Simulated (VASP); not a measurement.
# InP in VASP: further runs

InP is run at these levels: LDA; tasks: single point.

Program: VASP 6.6.1. These are calculated values, not measurements. Logs are shortened: lines on timing, memory, paths and dates and some standing lists are left out, and cuts for length are marked.

### Step 1. The cell of the first run

The cell holds a slab with vacuum, 2 atoms: a = 4.079 Å, b = 4.079 Å, c = 28.000 Å, α = 90.00°, β = 90.00°, γ = 120.00°.

### Step 2. Single point, LDA

INCAR

```
SYSTEM = InP
ALGO = Normal ; DIPOL = 0.5 0.5 0.500
EDIFF = 1E-6 ; ENCUT = 400
GGA = CA ; GGA_COMPAT = .False.
IDIPOL = 3 ; ISIF = 2
ISMEAR = 0 ; LASPH = .True.
LCHARG = .True. ; LDIPOL = .True.
LELF = .True. ; LREAL = .False.
LVACPOTAV = .True. ; LVHAR = .True.
LWAVE = .False. ; NBANDS = 16
NELM = 120 ; NELMDL = -8
PREC = Accurate ; SIGMA = 0.02
```

KPOINTS

```
k-points
0
Gamma
  9 9 1
  0 0 0
```

POSCAR

```
InP
1.0
    4.0790000000      0.0000000000      0.0000000000
   -2.0395000000      3.5325176220      0.0000000000
    0.0000000000      0.0000000000     28.0000000000
In P
1 1
Direct
    0.3333333333      0.6666666667      0.5076607143
    0.6666666667      0.3333333333      0.4923392857
```

Potentials or basis: VASP PAW LDA potentials, release 64 (In_d, P).

Started as:

```bash
$ cat potpaw_LDA.64/In_d/POTCAR potpaw_LDA.64/P/POTCAR > POTCAR
$ mpirun -np 1 vasp_std > vasp.out
```

OUTCAR:

```text
SYSTEM = InP
   EDIFF = 1E-6
   ENCUT = 400
   GGA = CA
   ISIF = 2
   ISMEAR = 0
   LASPH = .True.
   LREAL = .False.
   NELM = 120
   NELMDL = -8
   PREC = Accurate

 ion  position               nearest neighbor table
   1  0.333  0.667  0.508-   2 2.39   2 2.39   2 2.39
   2  0.667  0.333  0.492-   1 2.39   1 2.39   1 2.39

  LATTYP: Found a hexagonal cell.
 ALAT       =     4.0790000000
 C/A-ratio  =     6.8644275558

  Lattice vectors:

 A1 = (   4.0790000000,   0.0000000000,   0.0000000000)
 A2 = (  -2.0395000000,   3.5325176220,   0.0000000000)
 A3 = (   0.0000000000,   0.0000000000,  28.0000000000)

Analysis of symmetry for initial positions (statically):
=====================================================================
 Subroutine PRICEL returns:
 Original cell was already a primitive cell.

 Routine SETGRP: Setting up the symmetry group for a
 hexagonal supercell.

 Subroutine GETGRP returns: Found  6 space group operations
 (whereof  6 operations were pure point group operations)
 out of a pool of 24 trial point group operations.

The static configuration has the point symmetry C_3v.

Analysis of symmetry for dynamics (positions and initial velocities):
=====================================================================
 Subroutine PRICEL returns:
 Original cell was already a primitive cell.

 Routine SETGRP: Setting up the symmetry group for a
 hexagonal supercell.

 Subroutine GETGRP returns: Found  6 space group operations
 (whereof  6 operations were pure point group operations)
 out of a pool of 24 trial point group operations.

The dynamic configuration has the point symmetry C_3v.

 Subroutine INISYM returns: Found  6 space group operations
 (whereof  6 operations are pure point group operations),
 and found     1 'primitive' translations

----------------------------------------------------------------------------------------

                                     Primitive cell

  volume of cell :     403.4559

  direct lattice vectors                    reciprocal lattice vectors
     4.079000000  0.000000000  0.000000000     0.245158127  0.141542111  0.000000000
    -2.039500000  3.532517622  0.000000000     0.000000000  0.283084221  0.000000000
     0.000000000  0.000000000 28.000000000     0.000000000  0.000000000  0.035714286

  length of vectors
     4.079000000  4.079000000 28.000000000     0.283084221  0.283084221  0.035714286

  position of ions in fractional coordinates (direct lattice)
     0.333333333  0.666666667  0.507660714
     0.666666667  0.333333333  0.492339286

  ion indices of the primitive-cell ions
   primitive index   ion index
                 1           1
                 2           2

----------------------------------------------------------------------------------------

 KPOINTS: k-points

Automatic generation of k-mesh.
 Grid dimensions read from file:
 generate k-points for:    9    9    1

 Generating k-lattice:

  Cartesian coordinates                     Fractional coordinates (reciprocal lattice)
     0.027239792  0.015726901  0.000000000     0.111111111  0.000000000  0.000000000
     0.000000000  0.031453802  0.000000000     0.000000000  0.111111111  0.000000000
     0.000000000  0.000000000  0.035714286     0.000000000  0.000000000  1.000000000

  Length of vectors
     0.031453802  0.031453802  0.035714286

  Shift w.r.t. Gamma in fractional coordinates (k-lattice)
     0.000000000  0.000000000  0.000000000

 Subroutine IBZKPT returns following result:
 ===========================================

 Found     12 irreducible k-points:

 Following reciprocal coordinates:
            Coordinates               Weight
  0.000000  0.000000  0.000000      1.000000
  0.111111 -0.000000  0.000000      6.000000
  0.222222 -0.000000  0.000000      6.000000
  0.333333 -0.000000  0.000000      6.000000
  0.444444 -0.000000  0.000000      6.000000
  0.111111  0.111111  0.000000      6.000000
  0.222222  0.111111  0.000000     12.000000
  0.333333  0.111111  0.000000     12.000000
  0.444444  0.111111  0.000000      6.000000
  0.222222  0.222222  0.000000      6.000000
  0.333333  0.222222  0.000000     12.000000
  0.333333  0.333333  0.000000      2.000000
   k-points           NKPTS =     12   k-points in BZ     NKDIM =     12   number of bands    NBANDS=     16
   number of dos      NEDOS =    301   number of ions     NIONS =      2
   total plane-waves  NPLWV = 150528
   dimension x,y,z NGX =    28 NGY =   28 NGZ =  192
   dimension x,y,z NGXF=    56 NGYF=   56 NGZF=  384
   ions per type =               1   1
   NGX,Y,Z   is equivalent  to a cutoff of  11.41, 11.41, 11.40 a.u.
   NGXF,Y,Z  is equivalent  to a cutoff of  22.82, 22.82, 22.80 a.u.
 SYSTEM =  InP
   PREC   = accura    normal or accurate (medium, high low for compatibility)
   ISTART =      0    job   : 0-new  1-cont  2-samecut
   ICHARG =      2    charge: 1-file 2-atom 10-const
   ISPIN  =      1    spin polarized calculation?
   LNONCOLLINEAR =      F non collinear calculations
   LSORBIT =      F    spin-orbit coupling
   LASPH  =      T    aspherical Exc in radial PAW
   ENCUT  =  400.0 eV  29.40 Ry    5.42 a.u.   6.65  6.65 45.66*2*pi/ulx,y,z
   NELM   =    120;   NELMIN=  2; NELMDL= -8     # of ELM steps
   EDIFF  = 0.1E-05   stopping-criterion for ELM
   LREAL  =      F    real-space projection
   EDIFFG = 0.1E-04   stopping-criterion for IOM
   NSW    =      0    number of steps for IOM
   IBRION =     -1    ionic relax: 0-MD 1-quasi-New 2-CG
   NFREE  =      0    steps in history (QN), initial steepest desc. (CG)
   ISIF   =      2    stress and relaxation
   ISYM   =      2    0-nonsym 1-usesym 2-fastsym
   POTIM  = 0.5000    time-step for ionic-motion
   TEBEG  =    0.0;   TEEND  =   0.0 temperature during run
   PSTRESS=    0.0 pullay stress
   NELECT =      18.0000    total number of electrons
   NUPDOWN=      -1.0000    fix difference up-down
   EMIN   =  10.00;   EMAX   =-10.00  energy-range for DOS
   EFERMI =   0.00;   METHOD = LEGACY
   ISMEAR =     0;   SIGMA  =   0.02  broadening in eV -4-tet -1-fermi 0-gaus
   EFERMI_NEDOS =   21; number of points for ismear=-14 and -15
   IALGO  =     38    algorithm
   IMIX   =      4    mixing-type and parameters
     AMIX     =   0.40;   BMIX     =  1.00
     AMIX_MAG =   1.60;   BMIX_MAG =  1.00
  volume/ion in A,a.u.               =     201.73      1361.33
  Fermi-wavevector in a.u.,A,eV,Ry     =   0.580631  1.097234  4.586966  0.337132
  Thomas-Fermi vector in A             =   1.624815
   LORBIT       =      0    0 simple, 1 ext, 2 COOP (PROOUT), +10 PAW based schemes
   GGA     = CA    functional components
   LHFCALC =     F    Hartree Fock is set to
   AEXX    =    0.0000 exact exchange contribution
   IVDW    =     0    specifies the selected vdW correction
   LEPSILON=     F    determine dielectric tensor
   LRPA    =     F    only Hartree local field effects (RPA)
 non-spin polarized calculation
 Gauss-broadening in eV      SIGMA  =   0.02
  energy-cutoff  :      400.00
  volume of cell :      403.46
 maximum number of plane-waves:      7379
 NGX is ok and might be reduce to    28
   NGX = 13   NGY = 13   NGZ = 91

 dipolmoment           0.000000      0.000000      0.000002 electrons x Angstroem

 number of electron      17.9999990 magnetization

 dipolmoment           0.000000      0.000000     -0.067529 electrons x Angstroem

 Free energy of the ion-electron system (eV)
  ---------------------------------------------------
  ext. energy  EPLUGINS =         0.00000000
  ---------------------------------------------------
  free energy    TOTEN  =        -8.52145677 eV

  energy without entropy =       -8.52145677  energy(sigma->0) =       -8.52145677

 E-fermi :  -4.0582     XC(G=0):  -1.6387

 val. band max:       -4.1451375712   @ k =   0.3333   0.3333   0.0000
 cond. band min:      -2.7339013375   @ k =   0.0000   0.0000   0.0000
 fundamental gap:      1.4112362336
 Fermi energy:        -4.0582043491

 k-point     1 :       0.0000    0.0000    0.0000
  band No.  band energies     occupation
      1     -18.3350      2.00000
      2     -18.2019      2.00000
      3     -18.2019      2.00000
      4     -18.0188      2.00000
      5     -18.0188      2.00000
      6     -14.5724      2.00000
[... 8 lines left out ...]
     15       1.1738      0.00000
     16       1.5213      0.00000

 k-point     2 :       0.1111   -0.0000    0.0000
  band No.  band energies     occupation
      1     -18.3346      2.00000
      2     -18.1969      2.00000
      3     -18.1902      2.00000
      4     -18.0233      2.00000
      5     -18.0184      2.00000
      6     -14.4570      2.00000
[... 8 lines left out ...]
     15       1.3684      0.00000
     16       1.5863      0.00000

 k-point     3 :       0.2222   -0.0000    0.0000
  band No.  band energies     occupation
      1     -18.3428      2.00000
      2     -18.1763      2.00000
      3     -18.1614      2.00000
      4     -18.0342      2.00000
      5     -18.0162      2.00000
      6     -14.1200      2.00000
[... 8 lines left out ...]
     15       1.9596      0.00000
     16       2.4668      0.00000

 k-point     4 :       0.3333   -0.0000    0.0000
  band No.  band energies     occupation
      1     -18.3613      2.00000
      2     -18.1466      2.00000
      3     -18.1314      2.00000
      4     -18.0450      2.00000
      5     -18.0102      2.00000
      6     -13.6126      2.00000
[... 8 lines left out ...]
     15       3.0117      0.00000
     16       3.1641      0.00000

 k-point     5 :       0.4444   -0.0000    0.0000
  band No.  band energies     occupation
      1     -18.3759      2.00000
      2     -18.1275      2.00000
      3     -18.1146      2.00000
      4     -18.0502      2.00000
      5     -18.0031      2.00000
      6     -13.1342      2.00000
[... 8 lines left out ...]
     15       3.5664      0.00000
     16       3.8876      0.00000

 k-point     6 :       0.1111    0.1111    0.0000
  band No.  band energies     occupation
      1     -18.3376      2.00000
      2     -18.1893      2.00000
      3     -18.1658      2.00000
      4     -18.0307      2.00000
      5     -18.0175      2.00000
      6     -14.2302      2.00000
[... 8 lines left out ...]
     15       1.7154      0.00000
     16       2.2963      0.00000

 k-point     7 :       0.2222    0.1111    0.0000
  band No.  band energies     occupation
      1     -18.3481      2.00000
      2     -18.1694      2.00000
      3     -18.1344      2.00000
      4     -18.0407      2.00000
      5     -18.0143      2.00000
      6     -13.8012      2.00000
[... 8 lines left out ...]
     15       2.2687      0.00000
     16       2.8400      0.00000

 k-point     8 :       0.3333    0.1111    0.0000
  band No.  band energies     occupation
      1     -18.3620      2.00000
      2     -18.1429      2.00000
      3     -18.1164      2.00000
      4     -18.0477      2.00000
      5     -18.0091      2.00000
      6     -13.2756      2.00000
[... 8 lines left out ...]
     15       3.2010      0.00000
     16       3.4019      0.00000

 k-point     9 :       0.4444    0.1111    0.0000
  band No.  band energies     occupation
      1     -18.3683      2.00000
      2     -18.1294      2.00000
      3     -18.1134      2.00000
      4     -18.0494      2.00000
      5     -18.0065      2.00000
      6     -12.9883      2.00000
[... 8 lines left out ...]
     15       3.9462      0.00000
     16       4.0304      0.00000

 k-point    10 :       0.2222    0.2222    0.0000
  band No.  band energies     occupation
      1     -18.3491      2.00000
      2     -18.1575      2.00000
      3     -18.1159      2.00000
      4     -18.0454      2.00000
      5     -18.0136      2.00000
      6     -13.3326      2.00000
[... 8 lines left out ...]
     15       2.7557      0.00000
     16       3.0949      0.00000

 k-point    11 :       0.3333    0.2222    0.0000
  band No.  band energies     occupation
      1     -18.3496      2.00000
      2     -18.1392      2.00000
      3     -18.1151      2.00000
      4     -18.0457      2.00000
      5     -18.0164      2.00000
      6     -12.9099      2.00000
[... 8 lines left out ...]
     15       3.7237      0.00000
     16       3.9868      0.00000

 k-point    12 :       0.3333    0.3333    0.0000
  band No.  band energies     occupation
      1     -18.3417      2.00000
      2     -18.1326      2.00000
      3     -18.1216      2.00000
      4     -18.0415      2.00000
      5     -18.0244      2.00000
      6     -12.7389      2.00000
[... 8 lines left out ...]
     15       4.0603      0.00000
     16       4.2459      0.00000

------------------------ aborting loop because EDIFF is reached ----------------------------------------

  FORCE on cell =-STRESS in cart. coord.  units (eV):
  Direction    XX          YY          ZZ          XY          YZ          ZX
  --------------------------------------------------------------------------------------
  -------------------------------------------------------------------------------------
  Total        1.3381944      1.3381944      0.0383793      0.0000000      0.0000000      0.0000000
  in kB        5.3141487      5.3141487      0.1524093      0.0000000      0.0000000      0.0000000
  external PRESSURE =       3.5935689 kB  Pullay stress =       0.0000000 kB

 VOLUME and BASIS-vectors are now :
 -----------------------------------------------------------------------------
  energy-cutoff  :      400.00
  volume of cell :      403.46
      direct lattice vectors                 reciprocal lattice vectors
     4.079000000  0.000000000  0.000000000     0.245158127  0.141542111  0.000000000
    -2.039500000  3.532517622  0.000000000     0.000000000  0.283084221  0.000000000
     0.000000000  0.000000000 28.000000000     0.000000000  0.000000000  0.035714286

 POSITION                                       TOTAL-FORCE (eV/Angst)
 -----------------------------------------------------------------------------------
     -0.00000      2.35501     14.21450        -0.000000      0.000000      0.128473
      2.03950      1.17751     13.78550         0.000000      0.000000     -0.128473
 -----------------------------------------------------------------------------------
    total drift:                               -0.000000     -0.000000     -0.000603

  FREE ENERGIE OF THE ION-ELECTRON SYSTEM (eV)
  ---------------------------------------------------
  free  energy   TOTEN  =        -8.5214567715 eV

  energy  without entropy=       -8.5214567715  energy(sigma->0) =       -8.52145677

 vacuum level on the upper side and lower side of the slab         0.823         1.671
```

Run time: 2 min. Hardware: 1 thread of Intel Xeon (Emerald Rapids), shared host; peak memory 0.31 GiB.

Results:

```yaml
Free_energy: -8.5215 eV
Largest_force: 0.128 eV/Å
Band_gap_on_the_k_mesh: 1.41 eV (least direct gap 1.53 eV)
```

Forces in eV/Å, atoms in the order of the input:
```
In   0.000  0.000  0.128
P    0.000  0.000 -0.128
```

Levels at points of the mesh, in eV from the valence-band top:
```csv
k point,band 6,band 7,band 8,band 9,band 10,band 11,band 12,band 13
"(0.00, 0.00, 0.00)",-10.43,-2.13,-0.12,-0.12,1.41,3.75,5.06,5.06
```

Caveat: spin-orbit coupling is left out, which moves the levels of the heavy elements.

### Step 3. Single point, LDA

This run uses another cell than the first one.

INCAR

```
  PREC = Accurate
  ENCUT = 400
  EDIFF = 1E-6
  ISMEAR = 0
  SIGMA = 0.02
  LREAL = F
  LASPH = T
  NELM = 120
  ALGO = Normal
  ISIF = 2
  LWAVE = F
  LCHARG = T
  LDIPOL = T
  IDIPOL = 3
  DIPOL = 0.5 0.5 0.500
  LELF = T
  LVHAR = T
  LVACPOTAV = T
  NBANDS = 16
  GGA_COMPAT = F
  NELMDL = -8
```

KPOINTS

```
Automatic mesh
0
Gamma
  9 9 1
```

POSCAR

```
InP
1.0
    4.1450000000      0.0000000000      0.0000000000
   -2.0725000000      3.5896752987      0.0000000000
    0.0000000000      0.0000000000     28.0000000000
In P
1 1
Direct
    0.3333333333      0.6666666667      0.5101964286
    0.6666666667      0.3333333333      0.4898035714
```

Potentials or basis: VASP PAW LDA potentials, release 64 (In_d, P).

Started as:

```bash
$ cat potpaw_LDA.64/In_d/POTCAR potpaw_LDA.64/P/POTCAR > POTCAR
$ mpirun -np 1 vasp_std > vasp.out
```

Wall time 90 s (1 thread of Intel Xeon (Emerald Rapids), shared host); peak memory 0.31 GiB.

Results (log left out):

```
Free energy            : -8.5294 eV
Largest force          : 0.230 eV/Å
Band gap on the k mesh : 1.34 eV (least direct gap 1.35 eV)
```

Forces on the atoms (eV/Å):
```
In   0.000  0.000 -0.230
P    0.000  0.000  0.230
```

Levels at points of the mesh, in eV from the valence-band top:
```tsv
k point	band 7	band 8	band 9	band 10	band 11	band 12
(0.00, 0.00, 0.00)	-2.13	-0.01	-0.01	1.34	3.49	4.98
```

Caveat: spin-orbit coupling is left out, which moves the levels of the heavy elements.
